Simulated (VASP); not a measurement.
# GaO3: single point with PBE

Crystal: GaO3.

```
Ga O
1.0
     3.85905    0.00000    0.00000
     0.00000    3.85905    0.00000
     0.00000    0.00000    3.85905
Ga O
1 3
Cartesian
  0.0000 0.0000 0.0000
  1.9295 0.0000 0.0000
  0.0000 1.9295 0.0000
  0.0000 0.0000 1.9295
```

```json
{"Program": "VASP 6.6.1", "Task": "single point", "Functional": "PBE", "Potentials or basis": "VASP PAW PBE potentials, release 64 (Ga_d, O)", "Cutoff": "600 eV", "k mesh": "5 × 5 × 5", "Occupations": "gaussian, width 0.2 eV", "Spin": "no spin polarisation"}
```

```
Pressure               : 0.5 GPa
Band gap on the k mesh : zero (an odd number of electrons rules out a gap without spin polarisation)
```

Levels at points of the mesh, in eV from the Fermi level:
```csv
k point,band 12,band 13,band 14,band 15,band 16,band 17,band 18,band 19,band 20,band 21
"(0.00, 0.00, 0.00)",-0.28,-0.28,-0.28,-0.14,-0.14,-0.14,4.71,8.77,15.57,15.57
```

Run time: 15 s on 1 thread of Intel Xeon 8481C (shared host), peak memory 0.18 GiB.

Caveat: an odd number of electrons without spin polarisation forces a metal; a magnetic or distorted state may lie lower.
